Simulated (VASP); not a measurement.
# BAs (P1) in VASP: notebook

The runs below take BAs through single point, with PBE.

Program: VASP 6.6.1. These are calculated values, not measurements. Logs are shortened: lines on timing, memory, paths and dates and some standing lists are left out, and cuts for length are marked.

**1. The cell of the first run**

The typed cell holds 24 atoms: a = 5.850 Å, b = 5.850 Å, c = 8.774 Å, α = 90.00°, β = 90.00°, γ = 90.00°.

**2. Single point, PBE**

Contents of INCAR:

```
SYSTEM = BAs
PREC     = Accurate       ! precision mode
ENCUT    = 520            ! plane-wave cutoff, eV
EDIFF    = 1E-6           ! SCF threshold, eV
ISMEAR   = -1             ! smearing method
SIGMA    = 0.086          ! smearing width, eV
LREAL    = Auto         
LASPH    = .True.         ! aspherical terms in the spheres
NELM     = 80             ! most SCF steps
ALGO     = Normal         ! electronic algorithm
ISIF     = 2              ! what is computed and relaxed
LWAVE    = .False.        ! write WAVECAR
LCHARG   = .True.         ! write CHGCAR
GGA      = PE             ! functional
LELF     = .True.         ! ELF
LVHAR    = .True.       
NBANDS   = 66             ! bands
```

Contents of KPOINTS:

```
regular mesh
0
Gamma
  2 2 2
  0 0 0
```

Contents of POSCAR:

```
BAs
1.0
    5.8495690000      0.0000000000      0.0000000000
    0.0000000000      5.8495690000      0.0000000000
    0.0000000000      0.0000000000      8.7743540000
B As
12 12
Direct
   -0.0014185661     -0.0010968329      0.0005834048
    0.0423287596     -0.0077781799      0.3293983808
   -0.0311400720      0.0132367017      0.6800197485
    0.0226864578      0.5049136099     -0.0288219509
    0.0007415931      0.5267141904      0.3346943832
   -0.0009604126      0.5087260275      0.6541465047
    0.4989234250     -0.0085002844      0.0174522250
    0.4958199484     -0.0049755803      0.3271789581
    0.5119746429      0.0008684401      0.6625109951
    0.5145799631      0.5120009696     -0.0140052476
    0.5060789949      0.5279021412      0.3213302085
    0.4836067409      0.4845021915      0.6726880406
    0.2467494614      0.2499194385      0.1632835876
    0.2486085727      0.2513533903      0.5020518889
    0.2483023963      0.2602131884      0.8348751372
    0.2515316940      0.7423254602      0.1656362394
    0.2476096957      0.7457952885      0.4996177496
    0.2503015179      0.7402259893      0.8333225443
    0.7414930912      0.2487398644      0.1662333204
    0.7635454851      0.2536691165      0.4948752922
    0.7518820617      0.2561874217      0.8393210486
    0.7513086862      0.7545403772      0.1650663969
    0.7518167578      0.7489859509      0.5034017319
    0.7448063268      0.7462508776      0.8344167559
```

Potentials or basis: VASP PAW PBE potentials, release 64 (B, As).

Run with:

```sh
$ cat potpaw_PBE.64/B/POTCAR potpaw_PBE.64/As/POTCAR > POTCAR
$ mpirun -np 1 vasp_std > vasp.out
```

OUTCAR:

```text
SYSTEM = BAs
   PREC = Accurate
   ENCUT = 520
   EDIFF = 1E-6
   ISMEAR = -1
   LREAL = Auto
   LASPH = .True.
   NELM = 80
   ISIF = 2
   GGA = PE

 ion  position               nearest neighbor table
   1  0.999  0.999  0.001-  22 2.49  13 2.51  21 2.52
   2  0.042  0.992  0.329-  16 2.39  17 2.40  13 2.41  14 2.46
   3  0.969  0.013  0.680-  21 2.36  24 2.45  20 2.46  23 2.53
   4  0.023  0.505  0.971-  18 2.27  15 2.28  21 2.44  24 2.46
   5  0.001  0.527  0.335-  17 2.41  16 2.44  23 2.45  22 2.47  20 2.54
   6  0.999  0.509  0.654-  23 2.41  17 2.42  20 2.47  14 2.49  18 2.54
   7  0.499  0.991  0.017-  22 2.40  16 2.43  19 2.45  13 2.47
   8  0.496  0.995  0.327-  22 2.50  16 2.50  19 2.50  13 2.53
   9  0.512  0.001  0.663-  23 2.47  24 2.52
  10  0.515  0.512  0.986-  24 2.34  21 2.41  18 2.44  15 2.52  22 2.53
  11  0.506  0.528  0.321-  16 2.38  22 2.39  23 2.51  17 2.52  19 2.53
  12  0.484  0.485  0.673-  15 2.38  14 2.45  18 2.47  21 2.53
  13  0.247  0.250  0.163-   2 2.41   7 2.47   1 2.51   8 2.53  16 2.88  15 2.88  19 2.89
  14  0.249  0.251  0.502-  12 2.45   2 2.46   6 2.49  20 2.84  17 2.89  15 2.92
  15  0.248  0.260  0.835-   4 2.28  12 2.38  10 2.52  18 2.81  13 2.88  21 2.90  14 2.92
  16  0.252  0.742  0.166-  11 2.38   2 2.39   7 2.43   5 2.44   8 2.50  13 2.88  18 2.92
  17  0.248  0.746  0.500-   2 2.40   5 2.41   6 2.42  11 2.52  14 2.89  23 2.90
  18  0.250  0.740  0.833-   4 2.27  10 2.44  12 2.47   6 2.54  15 2.81  24 2.89  16 2.92
  19  0.741  0.249  0.166-   7 2.45   8 2.50  11 2.53  21 2.87  20 2.89  22 2.89  13 2.89
  20  0.764  0.254  0.495-   3 2.46   6 2.47   5 2.54  14 2.84  19 2.89  23 2.90
  21  0.752  0.256  0.839-   3 2.36  10 2.41   4 2.44   1 2.52  12 2.53  24 2.87  19 2.87  15 2.90

  22  0.751  0.755  0.165-  11 2.39   7 2.40   5 2.47   1 2.49   8 2.50  10 2.53  19 2.89  24 2.90

  23  0.752  0.749  0.503-   6 2.41   5 2.45   9 2.47  11 2.51   3 2.53  20 2.90  17 2.90  24 2.90

  24  0.745  0.746  0.834-  10 2.34   3 2.45   4 2.46   9 2.52  21 2.87  18 2.89  22 2.90  23 2.90

  LATTYP: Found a simple tetragonal cell.
 ALAT       =     5.8495690000
 C/A-ratio  =     1.5000000855

  Lattice vectors:

 A1 = (   5.8495690000,   0.0000000000,   0.0000000000)
 A2 = (   0.0000000000,   5.8495690000,   0.0000000000)
 A3 = (   0.0000000000,   0.0000000000,   8.7743540000)

Analysis of symmetry for initial positions (statically):
=====================================================================
 Subroutine PRICEL returns:
 Original cell was already a primitive cell.

 Routine SETGRP: Setting up the symmetry group for a
 simple tetragonal supercell.

 Subroutine GETGRP returns: Found  1 space group operations
 (whereof  1 operations were pure point group operations)
 out of a pool of 16 trial point group operations.

The static configuration has the point symmetry C_1 .

Analysis of symmetry for dynamics (positions and initial velocities):
=====================================================================
 Subroutine PRICEL returns:
 Original cell was already a primitive cell.

 Routine SETGRP: Setting up the symmetry group for a
 simple tetragonal supercell.

 Subroutine GETGRP returns: Found  1 space group operations
 (whereof  1 operations were pure point group operations)
 out of a pool of 16 trial point group operations.

The dynamic configuration has the point symmetry C_1 .

 Subroutine INISYM returns: Found  1 space group operations
 (whereof  1 operations are pure point group operations),
 and found     1 'primitive' translations

----------------------------------------------------------------------------------------

                                     Primitive cell

  volume of cell :     300.2361

  direct lattice vectors                    reciprocal lattice vectors
     5.849569000  0.000000000  0.000000000     0.170952766  0.000000000  0.000000000
     0.000000000  5.849569000  0.000000000     0.000000000  0.170952766  0.000000000
[... 49 lines left out ...]
  energy-cutoff  :      520.00
  volume of cell :      300.24
 maximum number of plane-waves:      8136
 NGX is ok and might be reduce to    48
   NGX = 21   NGY = 21   NGZ = 33

 number of electron      95.9999999 magnetization

 Free energy of the ion-electron system (eV)
  ---------------------------------------------------
  ext. energy  EPLUGINS =         0.00000000
  ---------------------------------------------------
  free energy    TOTEN  =      -100.50381365 eV

  energy without entropy =     -100.17143923  energy(sigma->0) =     -100.33762644

 E-fermi :   7.5187     XC(G=0): -11.4664

 val. band max:        7.4935611375   @ k =   0.5000   0.0000   0.0000
 cond. band min:       7.5211844747   @ k =   0.0000   0.0000   0.5000
 fundamental gap:      0.0276233373
 Fermi energy:         7.5186557448

 k-point     1 :       0.0000    0.0000    0.0000
  band No.  band energies     occupation
      1      -8.6357      2.00000
      2      -7.0122      2.00000
      3      -6.8898      2.00000
      4      -5.6833      2.00000
      5      -5.6326      2.00000
      6      -4.0424      2.00000
[... 52 lines left out ...]
     59      10.2366      0.00000
     60      10.2913      0.00000

 k-point     2 :       0.5000    0.0000    0.0000
  band No.  band energies     occupation
      1      -7.7099      2.00000
      2      -7.6218      2.00000
      3      -6.1392      2.00000
      4      -6.0166      2.00000
      5      -5.8533      2.00000
      6      -5.8185      2.00000
[... 52 lines left out ...]
     59       9.0268      0.00000
     60       9.1682      0.00000

 k-point     3 :       0.0000    0.5000    0.0000
  band No.  band energies     occupation
      1      -7.7965      2.00000
      2      -7.5361      2.00000
      3      -6.2069      2.00000
      4      -5.9807      2.00000
      5      -5.8091      2.00000
      6      -5.7523      2.00000
[... 251 lines left out ...]
      6      -4.5537      2.00000
[... 52 lines left out ...]
     59       8.7849      0.00000
     60       8.9874      0.00000

 k-point     8 :       0.5000    0.5000    0.5000
  band No.  band energies     occupation
      1      -6.6133      2.00000
      2      -6.5039      2.00000
      3      -6.3313      2.00000
      4      -6.2690      2.00000
      5      -6.1814      2.00000
      6      -6.0683      2.00000
[... 52 lines left out ...]
     59       9.6224      0.00000
     60       9.7350      0.00000
 [bands above 60 left out]

------------------------ aborting loop because EDIFF is reached ----------------------------------------

  FORCE on cell =-STRESS in cart. coord.  units (eV):
  Direction    XX          YY          ZZ          XY          YZ          ZX
  --------------------------------------------------------------------------------------
  -------------------------------------------------------------------------------------
  Total        6.1491351      5.5994583     -4.2864693      0.1069045      0.0348602     -1.3014943
  in kB       32.8141929     29.8809023    -22.8742791      0.5704844      0.1860275     -6.9452834
  external PRESSURE =      13.2736054 kB  Pullay stress =       0.0000000 kB

 VOLUME and BASIS-vectors are now :
 -----------------------------------------------------------------------------
  energy-cutoff  :      520.00
  volume of cell :      300.24
      direct lattice vectors                 reciprocal lattice vectors
     5.849569000  0.000000000  0.000000000     0.170952766  0.000000000  0.000000000
     0.000000000  5.849569000  0.000000000     0.000000000  0.170952766  0.000000000
     0.000000000  0.000000000  8.774354000     0.000000000  0.000000000  0.113968504

 POSITION                                       TOTAL-FORCE (eV/Angst)
 -----------------------------------------------------------------------------------
      5.84127      5.84315      0.00512        -0.126294      0.012078      0.176669
      0.24760      5.80407      2.89026         0.187686      0.054854      0.103011
      5.66741      0.07743      5.96673        -0.113863      0.252861      0.355570
      0.13271      2.95353      8.52146         0.115520     -0.042665     -0.326221
      0.00434      3.08105      2.93673         0.111818      0.007887     -0.114768
      5.84395      2.97583      5.73971        -0.168223      0.046506     -0.529835
[... 16 lines left out ...]
      4.39780      4.38124      4.41702        -0.109306     -0.208611      0.032500
      4.35680      4.36525      7.32147         0.061501      0.182575     -0.072593
 -----------------------------------------------------------------------------------
    total drift:                               -0.005458     -0.008552      0.015297

  FREE ENERGIE OF THE ION-ELECTRON SYSTEM (eV)
  ---------------------------------------------------
  free  energy   TOTEN  =      -100.5038136461 eV

  energy  without entropy=     -100.1714392262  energy(sigma->0) =     -100.33762644
```

Run time: 4.4 min. Hardware: 1 thread of Intel Xeon Platinum 8375C at 2.90GHz (Ice Lake), shared host; peak memory 0.42 GiB.

What came out:

```
Free energy            : -100.5038 eV
Pressure               : 1.3 GPa
Largest force          : 0.558 eV/Å
Band gap on the k mesh : zero (band 48 reaches 8.08 eV, above the bottom of band 49 at 6.30 eV)
```

Forces on the atoms (eV/Å):
```
B   -0.126  0.012  0.177
B    0.188  0.055  0.103
B   -0.114  0.253  0.356
B    0.116 -0.043 -0.326
B    0.112  0.008 -0.115
B   -0.168  0.047 -0.530
B   -0.054  0.104  0.352
B    0.265  0.099  0.087
B    0.096 -0.011 -0.020
B    0.202  0.111 -0.128
B   -0.195  0.110  0.002
B    0.003 -0.075  0.311
As  -0.253 -0.132  0.110
As   0.262  0.003 -0.044
As   0.018 -0.274 -0.190
As  -0.079 -0.162 -0.030
As  -0.023 -0.130 -0.057
As  -0.047  0.168 -0.044
As  -0.219  0.214  0.164
As  -0.022  0.064  0.038
As   0.004 -0.199 -0.246
As   0.084 -0.196  0.071
As  -0.109 -0.209  0.033
As   0.062  0.183 -0.073
```

Stress tensor (GPa, compression positive):
```
 3.28  0.06 -0.69
 0.06  2.99  0.02
-0.69  0.02 -2.29
```

Levels at points of the mesh, in eV from the Fermi level:
| k point | band 45 | band 46 | band 47 | band 48 | band 49 | band 50 |
| --- | --- | --- | --- | --- | --- | --- |
| (0.00, 0.00, 0.00) | -0.14 | 0.31 | 0.35 | 0.37 | 0.43 | 0.60 |
| (0.50, 0.00, 0.00) | -0.42 | -0.33 | -0.20 | -0.16 | -0.11 | -0.03 |
| (0.00, 0.50, 0.00) | -0.43 | -0.32 | -0.22 | -0.14 | -0.06 | 0.06 |
| (0.50, 0.50, 0.00) | 0.43 | 0.51 | 0.54 | 0.56 | 0.59 | 0.62 |
| (0.00, 0.00, 0.50) | -0.53 | -0.51 | -0.11 | -0.05 | 0.00 | 0.11 |
| (0.50, 0.00, 0.50) | -0.31 | -0.06 | 0.05 | 0.15 | 0.22 | 0.28 |
| (0.00, 0.50, 0.50) | -0.15 | -0.10 | 0.10 | 0.14 | 0.23 | 0.24 |
| (0.50, 0.50, 0.50) | -1.57 | -1.44 | -1.39 | -1.29 | -1.22 | -1.14 |

Caveat: the k points lie up to 0.54 Å⁻¹ apart.

(Part 1 of 2 ends here.)
